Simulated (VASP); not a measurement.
Write the native input for VASP 6.6.1 that does the following.

```yaml
Task: relaxation of cell and atoms
Functional: PBE
Potentials_or_basis: VASP PAW PBE potentials, release 64 (K_sv)
Cutoff: 600 eV
k_mesh: 12 × 12 × 3
Occupations: gaussian, width 0.1 eV
Spin: no spin polarisation
Dipole_correction: no
Further_INCAR_settings: ALGO = Fast; EDIFF = 1e-06; IBRION = 2; EDIFFG = -0.01; NSW = 65; ISIF = 3
```

The structure of K lies in POSCAR:

```
K
1.0
    4.7094780161      0.0000000000      0.0000000000
   -2.3547390081      4.0785276005      0.0000000000
    0.0000000000      0.0000000000     15.3853760958
K
4
Direct
    0.0000000000      0.0000000000      0.0000000000
    0.3333333333      0.6666666667      0.2500000000
    0.0000000000      0.0000000000      0.5000000000
    0.6666666667      0.3333333333      0.7500000000
```

This isn't the form of K at room conditions, which is bcc.

These files were run (other wordings do the same):

INCAR

```
PREC     = Accurate       # precision mode
ENCUT    = 600            # plane-wave cutoff, eV
EDIFF    = 1E-6           # SCF threshold, eV
ISMEAR   = 0              # smearing method
SIGMA    = 0.1            # smearing width, eV
LREAL    = F              # projectors in reciprocal space
LASPH    = T              # aspherical terms in the spheres
NELM     = 60             # most SCF steps
ALGO     = Fast           # electronic algorithm
ISIF     = 3              # what is computed and relaxed
LWAVE    = F              # write WAVECAR
LCHARG   = F              # write CHGCAR
GGA      = PE             # functional
IBRION   = 2              # ionic algorithm
NSW      = 65             # ionic steps
EDIFFG   = -0.01          # ionic threshold
```

KPOINTS

```
Automatic mesh
0
Gamma
  12 12 3
```

Potentials or basis: VASP PAW PBE potentials, release 64 (K_sv).

Launch:

```bash
$ cat potpaw_PBE.64/K_sv/POTCAR > POTCAR
$ mpirun -np 1 vasp_std > vasp.out
```

Results of the run:

```yaml
Pressure_after_relaxing: 0.0 GPa
Band_gap_on_the_k_mesh: zero (bands 18 and 19 overlap by 2.30 eV)
```

Wall time 14 min on 1 thread of Intel Xeon 8259CL (shared host), peak memory 0.59 GiB.
